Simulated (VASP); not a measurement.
# Ca4WF8 in VASP: further runs

Ca4WF8 is run at these levels: PBE; tasks: single point.

All numbers are computed with VASP 6.6.1; they aren't measurements. Logs are shortened: lines on timing, memory, paths and dates and some standing lists are left out, and cuts for length are marked.

### 1 The cell of the first run

The cell holds a slab with vacuum, 13 atoms: a = 5.407 Å, b = 5.407 Å, c = 16.055 Å, α = 90.00°, β = 90.00°, γ = 90.00°.

### 2 Single point, PBE

Input file INCAR:

```
PREC = Accurate ; ENCUT = 520
EDIFF = 1E-6 ; ISMEAR = 0
SIGMA = 0.02 ; LREAL = False
LASPH = True ; NELM = 120
ALGO = Normal ; ISIF = 2
LWAVE = False ; LCHARG = True
GGA = PE ; LELF = True
LVHAR = True ; NBANDS = 67
GGA_COMPAT = False ; NELMDL = -8
```

Input file KPOINTS:

```
regular mesh
0
Gamma
  1 1 1
```

Input file POSCAR:

```
Ca4WF8
1.0
    5.4066000000      0.0000000000      0.0000000000
    0.0000000000      5.4066000000      0.0000000000
    0.0000000000      0.0000000000     16.0549500000
Ca F W
4 8 1
Direct
    0.0000000000      0.0000000000      0.0622860862
   -0.0301054267      0.4868723412      0.2138775892
    0.3427564458      0.0278946103      0.3665718050
    0.5000000000      0.5000000000      0.0622860862
    0.1489599748      0.7800234898      0.4660377641
    0.1523153183      0.2906445825      0.4526950878
    0.2420081012      0.2105321274      0.1704691077
    0.1815699330      0.6782617542      0.1069577295
    0.7177196390      0.7631951689      0.1537756891
    0.7850656605      0.2848977176      0.1090770759
    0.7198812562      0.3120850442      0.3272484810
    0.6732759960      0.7692825436      0.3805012161
   -0.0518906522      0.5450046240      0.4020893245
```

Potentials or basis: VASP PAW PBE potentials, release 64 (Ca_sv, F, W_sv).

On the command line:

```console
$ cat potpaw_PBE.64/Ca_sv/POTCAR potpaw_PBE.64/F/POTCAR potpaw_PBE.64/W_sv/POTCAR > POTCAR
$ mpirun -np 1 vasp_gam > vasp.out
```

OUTCAR:

```text
PREC = Accurate
   ENCUT = 520
   EDIFF = 1E-6
   ISMEAR = 0
   LREAL = False
   LASPH = True
   NELM = 120
   ISIF = 2
   GGA = PE
   NELMDL = -8

 ion  position               nearest neighbor table
   1  0.000  0.000  0.062-  10 2.07   8 2.12   7 2.45   9 2.48
   2  0.970  0.487  0.214-   7 2.21   9 2.24  10 2.24   8 2.31  11 2.46  13 3.04
   3  0.343  0.028  0.367-   6 2.23  12 2.28   5 2.33
   4  0.500  0.500  0.062-  10 2.07   8 2.10   9 2.36
   5  0.149  0.780  0.466-  13 1.96   3 2.33
   6  0.152  0.291  0.453-  13 1.94   3 2.23
   7  0.242  0.211  0.170-   2 2.21   1 2.45
   8  0.182  0.678  0.107-   4 2.10   1 2.12   2 2.31
   9  0.718  0.763  0.154-   2 2.24   4 2.36   1 2.48
  10  0.785  0.285  0.109-   1 2.07   4 2.07   2 2.24
  11  0.720  0.312  0.327-  13 2.13   2 2.46
  12  0.673  0.769  0.381-  13 1.95   3 2.28
  13  0.948  0.545  0.402-   6 1.94  12 1.95   5 1.96  11 2.13   2 3.04

  LATTYP: Found a simple tetragonal cell.
 ALAT       =     5.4066000000
 C/A-ratio  =     2.9695094884

  Lattice vectors:

 A1 = (   5.4066000000,   0.0000000000,   0.0000000000)
 A2 = (   0.0000000000,   5.4066000000,   0.0000000000)
 A3 = (   0.0000000000,   0.0000000000,  16.0549500000)

Analysis of symmetry for initial positions (statically):
=====================================================================
 Subroutine PRICEL returns:
 Original cell was already a primitive cell.

 Routine SETGRP: Setting up the symmetry group for a
 simple tetragonal supercell.

 Subroutine GETGRP returns: Found  1 space group operations
 (whereof  1 operations were pure point group operations)
 out of a pool of 16 trial point group operations.

The static configuration has the point symmetry C_1 .

Analysis of symmetry for dynamics (positions and initial velocities):
=====================================================================
 Subroutine PRICEL returns:
 Original cell was already a primitive cell.

 Routine SETGRP: Setting up the symmetry group for a
 simple tetragonal supercell.

 Subroutine GETGRP returns: Found  1 space group operations
 (whereof  1 operations were pure point group operations)
 out of a pool of 16 trial point group operations.

The dynamic configuration has the point symmetry C_1 .

 Subroutine INISYM returns: Found  1 space group operations
 (whereof  1 operations are pure point group operations),
 and found     1 'primitive' translations

----------------------------------------------------------------------------------------

                                     Primitive cell

  volume of cell :     469.3074

  direct lattice vectors                    reciprocal lattice vectors
     5.406600000  0.000000000  0.000000000     0.184959124  0.000000000  0.000000000
     0.000000000  5.406600000  0.000000000     0.000000000  0.184959124  0.000000000
     0.000000000  0.000000000 16.054950000     0.000000000  0.000000000  0.062286086

  length of vectors
     5.406600000  5.406600000 16.054950000     0.184959124  0.184959124  0.062286086

  position of ions in fractional coordinates (direct lattice)
     0.000000000  0.000000000  0.062286086
     0.969894573  0.486872341  0.213877589
     0.342756446  0.027894610  0.366571805
     0.500000000  0.500000000  0.062286086
     0.148959975  0.780023490  0.466037764
     0.152315318  0.290644583  0.452695088
     0.242008101  0.210532127  0.170469108
     0.181569933  0.678261754  0.106957730
     0.717719639  0.763195169  0.153775689
     0.785065661  0.284897718  0.109077076
     0.719881256  0.312085044  0.327248481
     0.673275996  0.769282544  0.380501216
     0.948109348  0.545004624  0.402089324

  ion indices of the primitive-cell ions
   primitive index   ion index
                 1           1
                 2           2
                 3           3
                 4           4
                 5           5
                 6           6
                 7           7
                 8           8
                 9           9
                10          10
                11          11
                12          12
                13          13

----------------------------------------------------------------------------------------

 KPOINTS: regular mesh

Automatic generation of k-mesh.
 Grid dimensions read from file:
 generate k-points for:    1    1    1

 Generating k-lattice:

  Cartesian coordinates                     Fractional coordinates (reciprocal lattice)
     0.184959124  0.000000000  0.000000000     1.000000000  0.000000000  0.000000000
     0.000000000  0.184959124  0.000000000     0.000000000  1.000000000  0.000000000
     0.000000000  0.000000000  0.062286086     0.000000000  0.000000000  1.000000000

  Length of vectors
     0.184959124  0.184959124  0.062286086

  Shift w.r.t. Gamma in fractional coordinates (k-lattice)
     0.000000000  0.000000000  0.000000000

 Subroutine IBZKPT returns following result:
 ===========================================

 Found      1 irreducible k-points:

 Following reciprocal coordinates:
            Coordinates               Weight
  0.000000  0.000000  0.000000      1.000000
   k-points           NKPTS =      1   k-points in BZ     NKDIM =      1   number of bands    NBANDS=     67
   number of dos      NEDOS =    301   number of ions     NIONS =     13
   total plane-waves  NPLWV = 192000
   dimension x,y,z NGX =    40 NGY =   40 NGZ =  120
   dimension x,y,z NGXF=    80 NGYF=   80 NGZF=  240
   ions per type =               4   8   1
   NGX,Y,Z   is equivalent  to a cutoff of  12.30, 12.30, 12.43 a.u.
   NGXF,Y,Z  is equivalent  to a cutoff of  24.60, 24.60, 24.85 a.u.
 SYSTEM =  unknown system
   PREC   = accura    normal or accurate (medium, high low for compatibility)
   ISTART =      0    job   : 0-new  1-cont  2-samecut
   ICHARG =      2    charge: 1-file 2-atom 10-const
   ISPIN  =      1    spin polarized calculation?
   LNONCOLLINEAR =      F non collinear calculations
   LSORBIT =      F    spin-orbit coupling
   LASPH  =      T    aspherical Exc in radial PAW
   ENCUT  =  520.0 eV  38.22 Ry    6.18 a.u.  10.05 10.05 29.85*2*pi/ulx,y,z
   NELM   =    120;   NELMIN=  2; NELMDL= -8     # of ELM steps
   EDIFF  = 0.1E-05   stopping-criterion for ELM
   LREAL  =      F    real-space projection
   EDIFFG = 0.1E-04   stopping-criterion for IOM
   NSW    =      0    number of steps for IOM
   IBRION =     -1    ionic relax: 0-MD 1-quasi-New 2-CG
   NFREE  =      0    steps in history (QN), initial steepest desc. (CG)
   ISIF   =      2    stress and relaxation
   ISYM   =      2    0-nonsym 1-usesym 2-fastsym
   POTIM  = 0.5000    time-step for ionic-motion
   TEBEG  =    0.0;   TEEND  =   0.0 temperature during run
   PSTRESS=    0.0 pullay stress
   NELECT =     110.0000    total number of electrons
   NUPDOWN=      -1.0000    fix difference up-down
   EMIN   =  10.00;   EMAX   =-10.00  energy-range for DOS
   EFERMI =   0.00;   METHOD = LEGACY
   ISMEAR =     0;   SIGMA  =   0.02  broadening in eV -4-tet -1-fermi 0-gaus
   EFERMI_NEDOS =   21; number of points for ismear=-14 and -15
   IALGO  =     38    algorithm
   IMIX   =      4    mixing-type and parameters
     AMIX     =   0.40;   BMIX     =  1.00
     AMIX_MAG =   1.60;   BMIX_MAG =  1.00
  volume/ion in A,a.u.               =      36.10       243.62
  Fermi-wavevector in a.u.,A,eV,Ry     =   1.009377  1.907445 13.862176  1.018841
  Thomas-Fermi vector in A             =   2.142301
   LORBIT       =      0    0 simple, 1 ext, 2 COOP (PROOUT), +10 PAW based schemes
   GGA     = PE    functional components
   LHFCALC =     F    Hartree Fock is set to
   AEXX    =    0.0000 exact exchange contribution
   IVDW    =     0    specifies the selected vdW correction
   LEPSILON=     F    determine dielectric tensor
   LRPA    =     F    only Hartree local field effects (RPA)
 non-spin polarized calculation
 Gauss-broadening in eV      SIGMA  =   0.02
  energy-cutoff  :      520.00
  volume of cell :      469.31
 maximum number of plane-waves:      6296
   NGX = 21   NGY = 21   NGZ = 59

 number of electron     110.0000002 magnetization

 Free energy of the ion-electron system (eV)
  ---------------------------------------------------
  ext. energy  EPLUGINS =         0.00000000
  ---------------------------------------------------
  free energy    TOTEN  =       -69.89139556 eV

  energy without entropy =      -69.87388586  energy(sigma->0) =      -69.88264071

 E-fermi :  -0.6053     XC(G=0):  -5.3875

 val. band max:       -0.6153781016   @ k =   0.0000   0.0000   0.0000
 cond. band min:      -0.5952035577   @ k =   0.0000   0.0000   0.0000
 fundamental gap:      0.0201745439
 Fermi energy:        -0.6052886063

 k-point     1 :       0.0000    0.0000    0.0000
  band No.  band energies     occupation
      1     -76.1608      2.00000
      2     -42.8865      2.00000
      3     -41.9131      2.00000
      4     -41.8804      2.00000
      5     -41.3290      2.00000
      6     -41.1879      2.00000
[... 59 lines left out ...]
     66       2.6205      0.00000
     67       2.6920      0.00000

------------------------ aborting loop because EDIFF is reached ----------------------------------------

  FORCE on cell =-STRESS in cart. coord.  units (eV):
  Direction    XX          YY          ZZ          XY          YZ          ZX
  --------------------------------------------------------------------------------------
  -------------------------------------------------------------------------------------
  Total        1.0162526      2.8315354     -0.0316002     -5.8136909      1.4052916      1.1560247
  in kB        3.4694034      9.6666308     -0.1078806    -19.8474666      4.7975509      3.9465739
  external PRESSURE =       4.3427179 kB  Pullay stress =       0.0000000 kB

 VOLUME and BASIS-vectors are now :
 -----------------------------------------------------------------------------
  energy-cutoff  :      520.00
  volume of cell :      469.31
      direct lattice vectors                 reciprocal lattice vectors
     5.406600000  0.000000000  0.000000000     0.184959124  0.000000000  0.000000000
     0.000000000  5.406600000  0.000000000     0.000000000  0.184959124  0.000000000
     0.000000000  0.000000000 16.054950000     0.000000000  0.000000000  0.062286086

 POSITION                                       TOTAL-FORCE (eV/Angst)
 -----------------------------------------------------------------------------------
      0.00000      0.00000      1.00000         0.200853     -0.392730     -0.051707
      5.24383      2.63232      3.43379         0.053882      0.007530     -0.078035
      1.85315      0.15082      5.88529         0.001047      0.029012     -0.043843
      2.70330      2.70330      1.00000        -0.259211      0.300329     -0.274404
      0.80537      4.21727      7.48221         0.209074      0.190592      0.212716
      0.82351      1.57140      7.26800         0.134794      0.022245     -0.040415
      1.30844      1.13826      2.73687         0.050578     -0.177846      0.100455
      0.98168      3.66709      1.71720        -0.027509     -0.040248      0.118146
      3.88042      4.12629      2.46886        -0.070409     -0.023590     -0.010315
      4.24454      1.54033      1.75123        -0.101929      0.003898      0.184977
      3.89211      1.68732      5.25396         0.081071      0.104838     -0.056075
      3.64013      4.15920      6.10893        -0.165374      0.180405      0.063343
      5.12605      2.94662      6.45552        -0.106867     -0.204435     -0.124844
 -----------------------------------------------------------------------------------
    total drift:                                0.000836     -0.000147     -0.011636

  FREE ENERGIE OF THE ION-ELECTRON SYSTEM (eV)
  ---------------------------------------------------
  free  energy   TOTEN  =       -69.8913955628 eV

  energy  without entropy=      -69.8738858624  energy(sigma->0) =      -69.88264071
```

It took 3.6 min on 1 thread of AMD EPYC 7R13, shared host; peak memory 0.42 GiB.

What came out:

* Free energy: -69.8914 eV
* Largest force: 0.482 eV/Å

Forces on the atoms (eV/Å):
```
Ca   0.201 -0.393 -0.052
Ca   0.054  0.008 -0.078
Ca   0.001  0.029 -0.044
Ca  -0.259  0.300 -0.274
F    0.209  0.191  0.213
F    0.135  0.022 -0.040
F    0.051 -0.178  0.100
F   -0.028 -0.040  0.118
F   -0.070 -0.024 -0.010
F   -0.102  0.004  0.185
F    0.081  0.105 -0.056
F   -0.165  0.180  0.063
W   -0.107 -0.204 -0.125
```

Levels at points of the mesh, in eV from the Fermi level:
```csv
k point,band 53,band 54,band 55,band 56,band 57,band 58
"(0.00, 0.00, 0.00)",-1.68,-0.05,-0.01,0.01,0.35,1.44
```

Caveat: the k points lie up to 1.16 Å⁻¹ apart, too coarse for converged energies, forces and pressures; there is no dipole correction, which matters where the two faces differ; spin-orbit coupling is left out, which moves the levels of the heavy elements.

### 3 Single point, PBE

Input file INCAR:

```
  PREC = Accurate
  ENCUT = 520
  EDIFF = 1E-6
  ISMEAR = 0
  SIGMA = 0.02
  LREAL = False
  LASPH = True
  NELM = 120
  ALGO = Normal
  ISIF = 2
  LWAVE = False
  LCHARG = True
  GGA = PE
  LELF = True
  LVHAR = True
  NBANDS = 67
  GGA_COMPAT = False
  NELMDL = -8
```

Input file KPOINTS:

```
Automatic mesh
0
Gamma
  2 2 1
```

Input file POSCAR:

```
Ca4WF8
1.0
    5.4066000000      0.0000000000      0.0000000000
    0.0000000000      5.4066000000      0.0000000000
    0.0000000000      0.0000000000     16.0549500000
Ca F W
4 8 1
Direct
    0.0000000000      0.0000000000      0.0622861000
   -0.0019559869      0.4982633292      0.2118251682
    0.3734275599      0.0467359622      0.3685579194
    0.5000000000      0.5000000000      0.0622861000
    0.1030395841      0.7188788274      0.3347989268
    0.1018564648      0.2441521690      0.4477076012
    0.2470416624      0.2548353088      0.1306905965
    0.2448678546      0.7443945391      0.1302670966
    0.7556142762      0.7462093333      0.1292266606
    0.7617511876      0.2614146279      0.1222622772
    0.6160158170      0.2498159792      0.4564971926
    0.6285692175      0.7175251188      0.3662569221
   -0.1402488186      0.4528825326      0.3926769849
```

Potentials or basis: VASP PAW PBE potentials, release 64 (Ca_sv, F, W_sv).

On the command line:

```console
$ cat potpaw_PBE.64/Ca_sv/POTCAR potpaw_PBE.64/F/POTCAR potpaw_PBE.64/W_sv/POTCAR > POTCAR
$ mpirun -np 1 vasp_std > vasp.out
```

OUTCAR:

```text
PREC = Accurate
   ENCUT = 520
   EDIFF = 1E-6
   ISMEAR = 0
   LREAL = False
   LASPH = True
   NELM = 120
   ISIF = 2
   GGA = PE
   NELMDL = -8

 ion  position               nearest neighbor table
   1  0.000  0.000  0.062-  10 2.14   9 2.19   8 2.20   7 2.21
   2  0.998  0.498  0.212-   7 2.29   8 2.29   9 2.30  10 2.31   5 2.38  13 3.01
   3  0.373  0.047  0.369-   6 2.22  11 2.22  12 2.25   5 2.36
   4  0.500  0.500  0.062-  10 2.14   7 2.20   9 2.20   8 2.20
   5  0.103  0.719  0.335-  13 2.16   3 2.36   2 2.38
   6  0.102  0.244  0.448-  13 1.94   3 2.22
   7  0.247  0.255  0.131-   4 2.20   1 2.21   2 2.29
   8  0.245  0.744  0.130-   4 2.20   1 2.20   2 2.29
   9  0.756  0.746  0.129-   1 2.19   4 2.20   2 2.30
  10  0.762  0.261  0.122-   1 2.14   4 2.14   2 2.31
  11  0.616  0.250  0.456-  13 2.00   3 2.22
  12  0.629  0.718  0.366-  13 1.95   3 2.25
  13  0.860  0.453  0.393-   6 1.94  12 1.95  11 2.00   5 2.16   2 3.01

  LATTYP: Found a simple tetragonal cell.
[... 198 lines left out ...]
      6     -40.2043      2.00000
[... 269 lines left out ...]
     66       3.4840      0.00000
     67       3.5368      0.00000

------------------------ aborting loop because EDIFF is reached ----------------------------------------

  FORCE on cell =-STRESS in cart. coord.  units (eV):
  Direction    XX          YY          ZZ          XY          YZ          ZX
  --------------------------------------------------------------------------------------
  -------------------------------------------------------------------------------------
  Total        5.6174452      5.0850911      0.2128823     -2.1197619     -0.2618852      0.0127412
  in kB       19.1774999     17.3600863      0.7267628     -7.2366942     -0.8940546      0.0434976
  external PRESSURE =      12.4214497 kB  Pullay stress =       0.0000000 kB

 VOLUME and BASIS-vectors are now :
 -----------------------------------------------------------------------------
  energy-cutoff  :      520.00
  volume of cell :      469.31
      direct lattice vectors                 reciprocal lattice vectors
     5.406600000  0.000000000  0.000000000     0.184959124  0.000000000  0.000000000
     0.000000000  5.406600000  0.000000000     0.000000000  0.184959124  0.000000000
     0.000000000  0.000000000 16.054950000     0.000000000  0.000000000  0.062286086

 POSITION                                       TOTAL-FORCE (eV/Angst)
 -----------------------------------------------------------------------------------
      0.00000      0.00000      1.00000         0.446846     -0.338761     -0.111269
      5.39602      2.69391      3.40084         0.007744      0.005730      0.048755
      2.01897      0.25268      5.91718        -0.004975     -0.033792     -0.050207
      2.70330      2.70330      1.00000        -0.408510      0.351414     -0.104099
      0.55709      3.88669      5.37518         0.033749      0.037885     -0.012726
      0.55070      1.32003      7.18792         0.122867     -0.123018      0.121625
      1.33566      1.37779      2.09823        -0.008675     -0.029031      0.051341
      1.32390      4.02464      2.09143         0.010115      0.016163      0.039521
      4.08530      4.03446      2.07473        -0.036690     -0.000471      0.014807
      4.11848      1.41336      1.96291        -0.013105     -0.011198      0.025855
      3.33055      1.35066      7.32904        -0.087505     -0.067100      0.116510
      3.39842      3.87937      5.88024        -0.133114      0.152959     -0.047971
      4.64833      2.44855      6.30441         0.071255      0.039220     -0.092142
 -----------------------------------------------------------------------------------
    total drift:                                0.002387     -0.001688     -0.006009

  FREE ENERGIE OF THE ION-ELECTRON SYSTEM (eV)
  ---------------------------------------------------
  free  energy   TOTEN  =       -69.2738284089 eV

  energy  without entropy=      -69.2644585191  energy(sigma->0) =      -69.26914346
```

Wall time 9.7 min (1 thread of AMD EPYC 7R13, shared host); peak memory 0.47 GiB.

What came out:

```
Free energy            : -69.2738 eV
Largest force          : 0.572 eV/Å
Band gap on the k mesh : zero (bands 55 and 56 overlap by 0.03 eV)
```

Forces in eV/Å, atoms in the order of the input:
```
Ca   0.447 -0.339 -0.111
Ca   0.008  0.006  0.049
Ca  -0.005 -0.034 -0.050
Ca  -0.409  0.351 -0.104
F    0.034  0.038 -0.013
F    0.123 -0.123  0.122
F   -0.009 -0.029  0.051
F    0.010  0.016  0.040
F   -0.037  0.000  0.015
F   -0.013 -0.011  0.026
F   -0.088 -0.067  0.117
F   -0.133  0.153 -0.048
W    0.071  0.039 -0.092
```

Caveat: the k points lie up to 0.58 Å⁻¹ apart; there is no dipole correction, which matters where the two faces differ; spin-orbit coupling is left out, which moves the levels of the heavy elements.

[end of part 1 of 2]
